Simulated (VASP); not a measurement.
# Si11N16 (a cell with a defect) in VASP: further runs, part 2 of 2

VASP 6.6.1. The steps go on from the part before.

## Step 3: Single point, LDA, collinear spin

INCAR reads:

```
SYSTEM = Si11N16
PREC = Accurate
ENCUT = 520
EDIFF = 1E-6
ISMEAR = -1
SIGMA = 0.01
LREAL = .FALSE.
LASPH = .TRUE.
NELM = 200
ALGO = Normal
ISIF = 2
LWAVE = .FALSE.
LCHARG = .FALSE.
ISPIN = 2
MAGMOM = 0 0 0 0 0 0 0 0 0 0 0 0.02 0 0 0 0 0.26 0 0 0.01 0.06 0 0.05 0 0.27 0.04 0
LORBIT = 11
NUPDOWN = 1.0
GGA = CA
NELECT = 127.0
NBANDS = 85
GGA_COMPAT = .FALSE.
```

KPOINTS reads:

```
Automatic mesh
0
Gamma
  1 1 1
  0.25 0.25 0.25
```

POSCAR reads:

```
Si11N16
1.0
    7.6633883300      0.0000000000      0.0000000000
   -3.8316941700      6.6366889800      0.0000000000
    0.0000000000      0.0000000000      5.8522780000
Si N
11 16
Direct
    0.2298324300      0.8288393100      0.3829555800
    0.4023360800      0.2257246700      0.1266230700
    0.8215111000      0.5883144400      0.1266714500
    0.1760626200      0.4017031600      0.3689339000
    0.5879630300      0.7625859100      0.3752047100
    0.7635329500      0.1723474700      0.1251546400
    0.2309296600      0.8292406500      0.8669589200
    0.8217139000      0.5857376600      0.6280511500
    0.1775947700      0.4009264400      0.8759846300
    0.5877557500      0.7616402200      0.8740681400
    0.7673721000      0.1774859200      0.6268654000
    0.3296291300      0.6648376900      0.3693774300
    0.6636118100      0.3290316000      0.1314949500
    0.9653982700      0.6718338800      0.3722892200
    0.3015910100      0.9648896800      0.1255060200
    0.6707723400      0.7011194100      0.1250777300
    0.3305511800      0.3106348400      0.3496574800
    0.0212308100      0.3361557200      0.1213712300
    0.7022287500      0.0260638100      0.3746082500
    0.3298305500      0.6640604000      0.8753267800
    0.6886134100      0.3395478200      0.6374107600
    0.9667622700      0.6755192000      0.8819992100
    0.2919058000      0.9567852700      0.6248556600
    0.6717644300      0.7026256500      0.6245279200
    0.3337748600      0.3109188200      0.9012406000
    0.0368378700      0.3195505900      0.6223121700
    0.7015241700      0.0246980200      0.8764956900
```

Potentials or basis: VASP PAW LDA potentials, release 64 (Si, N).

Launch:

```bash
$ cat potpaw_LDA.64/Si/POTCAR potpaw_LDA.64/N/POTCAR > POTCAR
$ mpirun -np 1 vasp_std > vasp.out
```

It took 13 min on 1 thread of Intel Xeon 8259CL, shared host; peak memory 0.46 GiB.

The run converged. Its results:

```yaml
Free_energy: -217.8743 eV
Largest_force: 0.376 eV/Å
Net_moment: 1.00 μB per cell
Site_moments: Si +0.00, -0.01, -0.00 (each value once); N +0.01, +0.00, -0.00, +0.26, +0.08, +0.04, +0.27 (each value once) μB
Valence_electrons_inside_the_program's_atomic_spheres: Si 1.71, 1.75, 1.70, 1.72, 1.68, 1.69 (each value once); N 3.92, 3.94, 3.91, 3.83, 3.90, 3.89, 3.86 (each value once)
```

Forces on the atoms (eV/Å):
```
Si   0.006 -0.054  0.050
Si  -0.152  0.175  0.040
Si  -0.043 -0.048  0.015
Si   0.123  0.081 -0.048
Si  -0.018 -0.107  0.001
Si   0.092  0.150 -0.007
Si  -0.060 -0.020  0.026
Si  -0.068  0.078 -0.057
Si   0.188  0.000  0.001
Si   0.024 -0.094  0.025
Si   0.115 -0.058 -0.064
N   -0.012  0.006  0.048
N    0.126  0.023 -0.082
N    0.077  0.043  0.097
N    0.026 -0.139 -0.034
N   -0.044 -0.006  0.022
N    0.040 -0.008 -0.367
N   -0.111 -0.123  0.126
N   -0.079  0.106  0.010
N   -0.043  0.024  0.078
N    0.243  0.128 -0.199
N    0.051 -0.060 -0.142
N    0.089 -0.363 -0.005
N   -0.050  0.009  0.040
N   -0.253  0.135  0.244
N   -0.210 -0.005  0.156
N   -0.057  0.127  0.026
```

Caveat: the k points lie up to 0.54 Å⁻¹ apart; the cell carries a net charge on a neutralising background, which shifts energy and pressure; the total moment is fixed, so each spin has its own Fermi level and the state may be an excited one.

## Step 4: Single point, LDA, collinear spin

INCAR reads:

```
ALGO = Normal
EDIFF = 1E-6
ENCUT = 520
GGA_COMPAT = False
ISIF = 2
ISMEAR = -1
ISPIN = 2
LASPH = True
LCHARG = True
LELF = True
LORBIT = 11
LREAL = False
LVHAR = True
LWAVE = False
MAGMOM = 0 0 0 0 0 0 0 0 0 0 0 0.01 0.06 0 0.05 0 0.27 0.04 0 0.02 0 0 0 0 0.26 0 0
NBANDS = 85
NELECT = 127.0
NELM = 200
NUPDOWN = 1.0
PREC = Accurate
SIGMA = 0.01
```

KPOINTS is that of step 3.

POSCAR reads:

```
Si11N16
1.0
    7.6633883300      0.0000000000      0.0000000000
   -3.8316941700      6.6366889800      0.0000000000
    0.0000000000      0.0000000000      5.8522780000
Si N
11 16
Direct
    0.2307825800      0.8293143300      0.3675153000
    0.4021374700      0.2257266200     -0.3727936600
    0.8215233100      0.5858499800      0.1285900800
    0.1774691800      0.4010029000      0.3765448700
    0.5876035300      0.7617644000      0.3745911900
    0.7671945200      0.1775857200      0.1273489900
    0.2296149600      0.8289164200      0.8836014100
    0.8213225000      0.5883970300      0.6271780800
    0.1759098800      0.4018138600      0.8694494400
    0.5878175800      0.7627691100      0.8756774500
    0.7634693000      0.1724987300      0.6255813800
    0.3297171200      0.6641720400      0.3759766000
    0.6884011700      0.3396295900      0.1379233500
    0.9666280000      0.6756592200      0.3825471500
    0.2918187700      0.9569513400      0.1254564500
    0.6715607200      0.7027350400      0.1250020900
    0.3334133900      0.3107088500      0.4018971000
    0.0367000000      0.3197067700      0.1229119300
    0.7013846300      0.0247725800      0.3770123800
    0.3294722400      0.6650000300      0.8698841300
    0.6634152600      0.3291022900      0.6318874900
    0.9651939200      0.6720250700      0.8728624600
    0.3015152400      0.9649482400      0.6260800800
    0.6706285600      0.7012669800      0.6255848200
    0.3302121200      0.3105171800      0.8502377400
    0.0211101800      0.3363464800      0.6219418900
    0.7020901200      0.0262089800      0.8750664300
```

Launch:

```bash
$ cat potpaw_LDA.64/Si/POTCAR potpaw_LDA.64/N/POTCAR > POTCAR
$ mpirun -np 1 vasp_std > vasp.out
```

Run time: 11 min. Hardware: 1 thread of Intel Xeon 8259CL, shared host; peak memory 0.47 GiB.

The run converged. Its results:

```
Free energy                                           : -217.8741 eV
Largest force                                         : 0.383 eV/Å
Net moment                                            : 1.00 μB per cell
Site moments                                          : Si +0.00, -0.01, -0.00 (each value once); N +0.01, +0.07, +0.00, +0.04, -0.00, +0.27, +0.26 (each value once) μB
Valence electrons inside the program's atomic spheres : Si 1.71, 1.75, 1.70, 1.69, 1.72, 1.68 (each value once); N 3.92, 3.89, 3.91, 3.86, 3.90, 3.83, 3.94 (each value once)
```

Forces in eV/Å, atoms in the order of the input:
```
Si  -0.059 -0.014  0.033
Si  -0.147  0.170  0.048
Si  -0.069  0.074 -0.056
Si   0.191  0.001  0.002
Si   0.027 -0.094  0.022
Si   0.117 -0.055 -0.061
Si   0.010 -0.045  0.038
Si  -0.042 -0.044  0.020
Si   0.125  0.084 -0.037
Si  -0.019 -0.110  0.004
Si   0.079  0.147  0.001
N   -0.045  0.013  0.071
N    0.246  0.134 -0.201
N    0.046 -0.064 -0.146
N    0.089 -0.369 -0.006
N   -0.049  0.007  0.045
N   -0.268  0.149  0.228
N   -0.212 -0.006  0.147
N   -0.056  0.138  0.020
N   -0.006 -0.008  0.053
N    0.133  0.029 -0.076
N    0.079  0.038  0.093
N    0.021 -0.145 -0.029
N   -0.042 -0.012  0.021
N    0.040 -0.002 -0.368
N   -0.112 -0.124  0.120
N   -0.077  0.110  0.012
```

Caveat: the k points lie up to 0.54 Å⁻¹ apart; the cell carries a net charge on a neutralising background, which shifts energy and pressure; the total moment is fixed, so each spin has its own Fermi level and the state may be an excited one.

## Step 5: Single point, PBEsol, collinear spin

INCAR reads:

```
PREC = Accurate ; ENCUT = 520
EDIFF = 1E-6 ; ISMEAR = -1
SIGMA = 0.01 ; LREAL = F
LASPH = T ; NELM = 200
ALGO = Normal ; ISIF = 2
LWAVE = F ; LCHARG = F
ISPIN = 2 ; MAGMOM = 0 0 0 0 0 0 0 0 0 0 0 0.02 0 0 0 0 0.27 0 0 0.01 0.06 0 0.05 0 0.28 0.04 0
LORBIT = 11 ; NUPDOWN = 1.0
GGA = PS ; NBANDS = 85
NELECT = 127.0 ; GGA_COMPAT = F
```

KPOINTS is that of step 4.

POSCAR reads:

```
Si11N16
1.0
    7.6633883300      0.0000000000      0.0000000000
   -3.8316941700      6.6366889800      0.0000000000
    0.0000000000      0.0000000000      5.8522780000
Si N
11 16
Direct
    0.2298324300      0.8288393100      0.3829555800
    0.4023360800      0.2257246700      0.1266230700
    0.8215111000      0.5883144400      0.1266714500
    0.1760626200      0.4017031600      0.3689339000
    0.5879630300      0.7625859100      0.3752047100
    0.7635329500      0.1723474700      0.1251546400
    0.2309296600      0.8292406500      0.8669589200
    0.8217139000      0.5857376600      0.6280511500
    0.1775947700      0.4009264400      0.8759846300
    0.5877557500      0.7616402200      0.8740681400
    0.7673721000      0.1774859200      0.6268654000
    0.3296291300      0.6648376900      0.3693774300
    0.6636118100      0.3290316000      0.1314949500
    0.9653982700      0.6718338800      0.3722892200
    0.3015910100      0.9648896800      0.1255060200
    0.6707723400      0.7011194100      0.1250777300
    0.3305511800      0.3106348400      0.3496574800
    0.0212308100      0.3361557200      0.1213712300
    0.7022287500      0.0260638100      0.3746082500
    0.3298305500      0.6640604000      0.8753267800
    0.6886134100      0.3395478200      0.6374107600
    0.9667622700      0.6755192000      0.8819992100
    0.2919058000      0.9567852700      0.6248556600
    0.6717644300      0.7026256500      0.6245279200
    0.3337748600      0.3109188200      0.9012406000
    0.0368378700      0.3195505900      0.6223121700
    0.7015241700      0.0246980200      0.8764956900
```

Potentials or basis: VASP PAW PBE potentials, release 64 (Si, N).

Launch:

```bash
$ cat potpaw_PBE.64/Si/POTCAR potpaw_PBE.64/N/POTCAR > POTCAR
$ mpirun -np 1 vasp_std > vasp.out
```

Run time: 14 min. Hardware: 1 thread of Intel Xeon 8259CL, shared host; peak memory 0.65 GiB.

It converged, with:

```yaml
Free_energy: -206.1612 eV
Largest_force: 0.265 eV/Å
Net_moment: 1.00 μB per cell
Site_moments: Si +0.00, -0.01, -0.00 (each value once); N +0.01, +0.00, -0.00, +0.28, +0.07, +0.04 (each value once) μB
Valence_electrons_inside_the_program's_atomic_spheres: Si 1.70, 1.74, 1.69, 1.71, 1.67, 1.68 (each value once); N 3.94, 3.97, 3.93, 3.86, 3.92, 3.91, 3.88, 3.85 (each value once)
```

Forces in eV/Å, atoms in the order of the input:
```
Si   0.014 -0.099  0.039
Si  -0.029  0.089  0.042
Si  -0.020 -0.071  0.009
Si  -0.049  0.133 -0.054
Si  -0.023 -0.126  0.001
Si   0.072  0.103 -0.013
Si  -0.046 -0.064  0.041
Si  -0.001  0.128 -0.064
Si   0.023  0.046 -0.003
Si   0.023 -0.115  0.030
Si   0.149 -0.088 -0.074
N   -0.033 -0.011  0.026
N    0.074  0.018 -0.065
N    0.092  0.090  0.099
N    0.038 -0.113 -0.037
N   -0.007  0.002  0.020
N    0.193 -0.050 -0.175
N   -0.125 -0.095  0.124
N   -0.049  0.086  0.026
N   -0.069  0.006  0.092
N   -0.048  0.012 -0.181
N    0.062 -0.002 -0.138
N    0.052 -0.013 -0.006
N   -0.003 -0.003  0.036
N   -0.107  0.098  0.053
N   -0.156 -0.063  0.157
N   -0.027  0.102  0.016
```

Caveat: the k points lie up to 0.54 Å⁻¹ apart; the cell carries a net charge on a neutralising background, which shifts energy and pressure; the PAW data sets were made with another functional, which shifts forces and pressure a little; the total moment is fixed, so each spin has its own Fermi level and the state may be an excited one.
